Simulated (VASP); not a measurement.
# YMn3 (Pm-3m) in VASP: further runs

The runs below take YMn3 through single point, with PBE, r2SCAN.

Everything below comes from runs of VASP 6.6.1. Logs are shortened: lines on timing, memory, paths and dates and some standing lists are left out, and cuts for length are marked.

**1. The cell of the first run**

It takes space group Pm-3m (No. 221, cubic). The conventional cell has a = 4.239 Å, b = 4.239 Å, c = 4.239 Å, α = 90.00°, β = 90.00°, γ = 90.00°. Y (site symmetry m-3m) has 12 Mn at 3.00 Å within 3.9 Å. Mn (site symmetry 4/mmm) has 4 Y at 3.00 Å and 8 Mn at 3.00 Å within 3.9 Å.

**2. Single point, PBE, collinear spin, ferromagnetic start (19.05 Å³/atom)**

File INCAR:

```
SYSTEM = YMn3
PREC     = Accurate       ! precision mode
ENCUT    = 520            ! plane-wave cutoff, eV
EDIFF    = 1E-7           ! SCF threshold, eV
ISMEAR   = 0              ! smearing method
SIGMA    = 0.05           ! smearing width, eV
LREAL    = .FALSE.        ! projectors in reciprocal space
LASPH    = .TRUE.         ! aspherical terms in the spheres
NELM     = 150            ! most SCF steps
ALGO     = Fast           ! electronic algorithm
ISIF     = 2              ! what is computed and relaxed
LWAVE    = .FALSE.        ! write WAVECAR
LCHARG   = .FALSE.        ! write CHGCAR
ISPIN    = 2              ! spin polarisation
MAGMOM   = 0 3.72 3.72 3.72 ! initial moments
LORBIT   = 11             ! projections on sites
LMAXMIX  = 4              ! l up to which the mixer works
GGA      = PE             ! functional
NBANDS   = 37             ! bands
```

File KPOINTS:

```
regular mesh
0
G
  8 8 8
  0 0 0
```

File POSCAR:

```
YMn3
1.0
    4.2394847800      0.0000000000      0.0000000000
    0.0000000000      4.2394847800      0.0000000000
    0.0000000000      0.0000000000      4.2394847800
Y Mn
1 3
Direct
    0.0000000000      0.0000000000      0.0000000000
    0.0000000000      0.5000000000      0.5000000000
    0.5000000000      0.5000000000      0.0000000000
    0.5000000000      0.0000000000      0.5000000000
```

Potentials or basis: VASP PAW PBE potentials, release 64 (Y_sv, Mn_pv).

Run with:

```sh
cat potpaw_PBE.64/Y_sv/POTCAR potpaw_PBE.64/Mn_pv/POTCAR > POTCAR
mpirun -np 1 vasp_std > vasp.out
```

OUTCAR:

```text
SYSTEM = YMn3
   PREC = Accurate
   ENCUT = 520
   EDIFF = 1E-7
   ISMEAR = 0
   LREAL = .FALSE.
   LASPH = .TRUE.
   NELM = 150
   ISIF = 2
   ISPIN = 2
   LORBIT = 11
   GGA = PE

 ion  position               nearest neighbor table
   1  0.000  0.000  0.000-   2 3.00   3 3.00   4 3.00   2 3.00   4 3.00   2 3.00   3 3.00   2 3.00
                             3 3.00   4 3.00   4 3.00   3 3.00
   2  0.000  0.500  0.500-   1 3.00   3 3.00   4 3.00   1 3.00   3 3.00   1 3.00   4 3.00   1 3.00
                             3 3.00   4 3.00   3 3.00   4 3.00
   3  0.500  0.500  0.000-   1 3.00   2 3.00   4 3.00   2 3.00   4 3.00   1 3.00   4 3.00   4 3.00
                             1 3.00   2 3.00   2 3.00   1 3.00
   4  0.500  0.000  0.500-   1 3.00   2 3.00   3 3.00   1 3.00   3 3.00   2 3.00   3 3.00   3 3.00
                             1 3.00   2 3.00   1 3.00   2 3.00

  LATTYP: Found a simple cubic cell.
 ALAT       =     4.2394847800

  Lattice vectors:

 A1 = (   4.2394847800,   0.0000000000,   0.0000000000)
 A2 = (   0.0000000000,   4.2394847800,   0.0000000000)
 A3 = (   0.0000000000,   0.0000000000,   4.2394847800)

Analysis of symmetry for initial positions (statically):
=====================================================================
 Subroutine PRICEL returns:
 Original cell was already a primitive cell.

 Routine SETGRP: Setting up the symmetry group for a
 simple cubic supercell.

 Subroutine GETGRP returns: Found 48 space group operations
 (whereof 48 operations were pure point group operations)
 out of a pool of 48 trial point group operations.

The static configuration has the point symmetry O_h .

Analysis of symmetry for dynamics (positions and initial velocities):
=====================================================================
 Subroutine PRICEL returns:
 Original cell was already a primitive cell.

 Routine SETGRP: Setting up the symmetry group for a
 simple cubic supercell.

 Subroutine GETGRP returns: Found 48 space group operations
 (whereof 48 operations were pure point group operations)
 out of a pool of 48 trial point group operations.

The dynamic configuration has the point symmetry O_h .

Analysis of structural, dynamic, and magnetic symmetry:
=====================================================================
 Subroutine PRICEL returns:
 Original cell was already a primitive cell.
[... 135 lines left out ...]
  Thomas-Fermi vector in A             =   2.543293
   LORBIT       =     11    0 simple, 1 ext, 2 COOP (PROOUT), +10 PAW based schemes
   GGA     = PE    functional components
   LHFCALC =     F    Hartree Fock is set to
   AEXX    =    0.0000 exact exchange contribution
   IVDW    =     0    specifies the selected vdW correction
   LEPSILON=     F    determine dielectric tensor
   LRPA    =     F    only Hartree local field effects (RPA)
 spin polarized calculation
 RMM-DIIS sequential band-by-band and
 Gauss-broadening in eV      SIGMA  =   0.05
  energy-cutoff  :      520.00
  volume of cell :       76.20
 maximum number of plane-waves:      2103
 NGX is ok and might be reduce to    32

 number of electron      50.0000043 magnetization      10.0173210

 number of electron      50.0000043 magnetization       9.8671872

 Free energy of the ion-electron system (eV)
  ---------------------------------------------------
  ext. energy  EPLUGINS =         0.00000000
  ---------------------------------------------------
  free energy    TOTEN  =       -31.82170296 eV

  energy without entropy =      -31.81961141  energy(sigma->0) =      -31.82065719

 E-fermi :   5.3994     XC(G=0): -11.0736

 val. band max:        5.3858129850   @ k =   0.5000   0.1250   0.0000
 cond. band min:       5.4143021312   @ k =   0.5000   0.3750   0.0000
 fundamental gap:      0.0284891462
 Fermi energy:         5.3993901697

 spin component 1

 k-point     1 :       0.0000    0.0000    0.0000
  band No.  band energies     occupation
      1     -44.1234      1.00000
      2     -44.1234      1.00000
      3     -44.1234      1.00000
      4     -44.1066      1.00000
      5     -44.1066      1.00000
      6     -44.1066      1.00000
[... 949 lines left out ...]
     36       9.9706      0.00000
     37      10.3955      0.00000

 [... further k-points ...]

 spin component 2

 k-point     1 :       0.0000    0.0000    0.0000
  band No.  band energies     occupation
      1     -40.5651      1.00000
      2     -40.5651      1.00000
      3     -40.5651      1.00000
      4     -40.5422      1.00000
      5     -40.5422      1.00000
      6     -40.5422      1.00000
[... 949 lines left out ...]
     36      11.0003      0.00000
     37      11.0255      0.00000

 [... further k-points ...]
[... 5 lines left out ...]
  --------------------------------------------------------------------------------------
  -------------------------------------------------------------------------------------
  Total       -3.1634679     -3.1634679     -3.1634679      0.0000000     -0.0000000      0.0000000
  in kB      -66.5173237    -66.5173237    -66.5173237      0.0000000     -0.0000000      0.0000000
  external PRESSURE =     -66.5173237 kB  Pullay stress =       0.0000000 kB

 VOLUME and BASIS-vectors are now :
 -----------------------------------------------------------------------------
  energy-cutoff  :      520.00
  volume of cell :       76.20
      direct lattice vectors                 reciprocal lattice vectors
     4.239484780  0.000000000  0.000000000     0.235877719  0.000000000  0.000000000
     0.000000000  4.239484780  0.000000000     0.000000000  0.235877719  0.000000000
     0.000000000  0.000000000  4.239484780     0.000000000  0.000000000  0.235877719

 POSITION                                       TOTAL-FORCE (eV/Angst)
 -----------------------------------------------------------------------------------
      0.00000      0.00000      0.00000         0.000000      0.000000      0.000000
      0.00000      2.11974      2.11974         0.000000      0.000000      0.000000
      2.11974      2.11974      0.00000         0.000000      0.000000      0.000000
      2.11974      0.00000      2.11974         0.000000      0.000000      0.000000
 -----------------------------------------------------------------------------------
    total drift:                                0.000000     -0.000000     -0.000000

  FREE ENERGIE OF THE ION-ELECTRON SYSTEM (eV)
  ---------------------------------------------------
  free  energy   TOTEN  =       -31.8217029607 eV

  energy  without entropy=      -31.8196114149  energy(sigma->0) =      -31.82065719

 total charge

# of ion       s       p       d       f       tot
--------------------------------------------------
    1        2.281   6.333   1.119   0.037   9.771
    2        0.318   6.176   4.967   0.000  11.461
    3        0.318   6.176   4.967   0.000  11.461
    4        0.318   6.176   4.967   0.000  11.461
--------------------------------------------------
tot          3.236  24.861  16.020   0.037  44.154

 magnetization (x)

# of ion       s       p       d       f       tot
--------------------------------------------------
    1       -0.033  -0.013  -0.301   0.007  -0.340
    2        0.005  -0.003   3.340   0.000   3.341
    3        0.005  -0.003   3.340   0.000   3.341
    4        0.005  -0.003   3.340   0.000   3.341
--------------------------------------------------
tot         -0.019  -0.022   9.718   0.007   9.684
```

OSZICAR:

```text
N       E                     dE             d eps       ncg     rms          rms(c)
DAV:   1     0.561730183670E+03    0.56173E+03   -0.28212E+04  5188   0.160E+03
DAV:   2    -0.398796062276E+00   -0.56213E+03   -0.54244E+03  5205   0.478E+02
DAV:   3    -0.331483029816E+02   -0.32750E+02   -0.31053E+02  5940   0.122E+02
[... 18 lines left out ...]
RMM:  22    -0.318217024250E+02   -0.22996E-06   -0.28959E-06  4091   0.178E-03    0.424E-04
RMM:  23    -0.318217027116E+02   -0.28669E-06   -0.30740E-06  4022   0.161E-03    0.144E-04
RMM:  24    -0.318217028103E+02   -0.98652E-07   -0.12480E-06  3641   0.145E-03    0.189E-04
RMM:  25    -0.318217029222E+02   -0.11187E-06   -0.12228E-06  3125   0.124E-03    0.147E-04
RMM:  26    -0.318217029607E+02   -0.38517E-07   -0.53870E-07  3049   0.123E-03
   1 F= -.31821703E+02 E0= -.31820657E+02  d E =-.209155E-02  mag=     9.8672
```

It took 3.5 min on 1 thread of Intel Xeon Platinum 8259CL at 2.50GHz (Skylake/Cascade Lake), shared host; peak memory 0.32 GiB.

What came out:

```
Free energy                                           : -31.8217 eV
Pressure                                              : -6.7 GPa
Net moment                                            : 9.87 μB per cell
Site moments                                          : Y -0.34; Mn +3.34 μB
Valence electrons inside the program's atomic spheres : Y 9.77; Mn 11.46
```

Levels at points of the mesh, in eV from the Fermi level:
Spin up:
```tsv
k point	band 28	band 29	band 30	band 31	band 32	band 33
(0.00, 0.00, 0.00)	-0.72	-0.72	1.91	1.91	1.91	2.08
(0.50, 0.00, 0.00)	-1.64	-1.30	-0.72	1.37	1.37	1.76
(0.50, 0.50, 0.00)	-1.71	-1.35	-1.27	0.38	0.38	2.19
(0.50, 0.50, 0.50)	-0.92	-0.56	0.53	0.53	0.53	1.08
```
Spin down:
| k point | band 17 | band 18 | band 19 | band 20 | band 21 | band 22 | band 23 | band 24 |
| --- | --- | --- | --- | --- | --- | --- | --- | --- |
| (0.00, 0.00, 0.00) | -1.15 | -1.05 | -1.05 | -1.05 | 0.93 | 0.93 | 0.93 | 2.08 |
| (0.50, 0.00, 0.00) | -0.60 | -0.37 | -0.37 | -0.16 | -0.09 | 0.09 | 0.09 | 0.98 |
| (0.50, 0.50, 0.00) | -1.94 | -0.22 | -0.22 | -0.20 | 0.17 | 0.17 | 0.37 | 0.43 |
| (0.50, 0.50, 0.50) | -1.25 | -0.21 | 0.63 | 0.63 | 0.63 | 0.68 | 0.68 | 0.68 |

Caveat: the cell stands under tension.

**3. Single point, r2SCAN, collinear spin, ferromagnetic start**

This run uses another cell than the first one, of 17.32 Å³/atom.

File POSCAR:

```
YMn3
1.0
    4.1069131494      0.0000000000      0.0000000000
    0.0000000000      4.1069131494      0.0000000000
    0.0000000000      0.0000000000      4.1069131494
Y Mn
1 3
Direct
    0.0000000000      0.0000000000      0.0000000000
    0.0000000000      0.5000000000      0.5000000000
    0.5000000000      0.5000000000      0.0000000000
    0.5000000000      0.0000000000      0.5000000000
```

File INCAR.step1:

```
SYSTEM = YMn3
PREC     = Accurate       ! precision mode
ENCUT    = 520            ! plane-wave cutoff, eV
ISMEAR   = 0              ! smearing method
SIGMA    = 0.05           ! smearing width, eV
LREAL    = .FALSE.        ! projectors in reciprocal space
LASPH    = .TRUE.         ! aspherical terms in the spheres
NELM     = 150            ! most SCF steps
ISPIN    = 2              ! spin polarisation
MAGMOM   = 0 3.5 3.5 3.5  ! initial moments
LMAXMIX  = 4              ! l up to which the mixer works
NBANDS   = 37             ! bands
GGA      = PE             ! functional
ALGO     = Normal         ! electronic algorithm
EDIFF    = 1E-4           ! SCF threshold, eV
LWAVE    = .TRUE.         ! write WAVECAR
LCHARG   = .FALSE.        ! write CHGCAR
```

File INCAR.step2:

```
SYSTEM = YMn3
PREC     = Accurate       ! precision mode
ENCUT    = 520            ! plane-wave cutoff, eV
EDIFF    = 1E-7           ! SCF threshold, eV
ISMEAR   = 0              ! smearing method
SIGMA    = 0.05           ! smearing width, eV
LREAL    = .FALSE.        ! projectors in reciprocal space
LASPH    = .TRUE.         ! aspherical terms in the spheres
NELM     = 150            ! most SCF steps
ALGO     = Normal         ! electronic algorithm
ISIF     = 2              ! what is computed and relaxed
LWAVE    = .FALSE.        ! write WAVECAR
LCHARG   = .TRUE.         ! write CHGCAR
ISPIN    = 2              ! spin polarisation
MAGMOM   = 0 3.5 3.5 3.5  ! initial moments
LORBIT   = 11             ! projections on sites
LMAXMIX  = 4              ! l up to which the mixer works
METAGGA  = R2SCAN         ! meta-GGA
LMIXTAU  = .TRUE.       
LELF     = .TRUE.         ! ELF
LVHAR    = .TRUE.       
NBANDS   = 37             ! bands
ISTART   = 1
```

File KPOINTS:

```
Automatic mesh
0
G
  8 8 8
  0 0 0
```

Potentials or basis: VASP PAW PBE potentials, release 64 (Y_sv, Mn_pv).

Run with:

```sh
cat potpaw_PBE.64/Y_sv/POTCAR potpaw_PBE.64/Mn_pv/POTCAR > POTCAR
cp INCAR.step1 INCAR
mpirun -np 1 vasp_std > vasp.out
cp INCAR.step2 INCAR
mpirun -np 1 vasp_std > vasp.out
```

Wall time 6.6 min (1 thread of Intel Xeon Platinum 8259CL at 2.50GHz (Skylake/Cascade Lake), shared host); peak memory 0.31 GiB.

It converged, with:

| Property | Result |
| --- | --- |
| Free energy | -64.0539 eV |
| Pressure | 2.6 GPa |
| Net moment | 9.87 μB per cell |
| Site moments | Y -0.54; Mn +3.50 μB |
| Valence electrons inside the program's atomic spheres | Y 9.99; Mn 11.55 |

Levels at points of the mesh, in eV from the Fermi level:
Spin up:
```tsv
k point	band 27	band 28	band 29	band 30	band 31	band 32	band 33	band 34
(0.00, 0.00, 0.00)	-1.18	-1.18	-1.18	2.14	2.14	2.14	2.30	2.30
(0.50, 0.00, 0.00)	-2.28	-2.28	-1.91	-1.17	1.50	1.50	1.93	4.54
(0.50, 0.50, 0.00)	-2.48	-2.42	-1.91	-1.38	0.34	0.34	2.45	2.45
(0.50, 0.50, 0.50)	-1.42	-1.42	-0.80	0.78	0.78	0.78	1.13	1.13
```
Spin down:
```tsv
k point	band 16	band 17	band 18	band 19	band 20	band 21	band 22	band 23	band 24	band 25
(0.00, 0.00, 0.00)	-3.00	-1.22	-1.17	-1.17	-1.17	1.49	1.49	1.49	2.31	2.31
(0.50, 0.00, 0.00)	-2.02	-0.67	-0.60	-0.60	-0.05	0.13	0.28	0.28	1.55	2.03
(0.50, 0.50, 0.00)	-2.34	-2.34	-0.32	-0.32	-0.22	0.35	0.35	0.70	0.88	0.95
(0.50, 0.50, 0.50)	-3.15	-1.05	-0.92	0.44	0.44	0.44	1.05	1.05	1.05	1.71
```

Caveat: the PAW data sets were made with another functional, which shifts forces and pressure a little.
